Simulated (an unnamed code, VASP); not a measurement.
Ir in VASP and in the unnamed code

```
Ir
1.0
     2.74030    0.00000    0.00000
    -1.37015    2.37317    0.00000
     0.00000    0.00000    4.44219
Ir
2
Cartesian
  1.3701 0.7911 3.3316
  0.0000 1.5821 1.1105
```

Alike in both runs: functional BLYP; dispersion D3(BJ); k mesh 14 × 14 × 8; no spin polarisation.

The unnamed code relaxed the structure, and its values are those at the end. VASP's run is a single point on that final structure, the one shown.

|  | VASP | unnamed code |
| --- | --- | --- |
| version | VASP 6.6.1 | unnamed code |
| potentials or method | VASP PAW PBE potentials, release 64 (Ir), cutoff 520 eV | plane waves, PAW |
| occupations | methfessel-paxton of order 1, width 0.1 eV | cold |
| valence electrons in the cell | 18 | 34 |

|  | VASP | unnamed code | unnamed code less VASP |
| --- | --- | --- | --- |
| pressure (GPa) | 3.1 | 0.0 | -3.05 |

VASP's potentials were made for PBE, not for BLYP. VASP's potentials hold 18 valence electrons a cell and the unnamed code's 34, so a difference there can come from the potentials and not from the codes.

Neither program's run includes spin-orbit coupling.
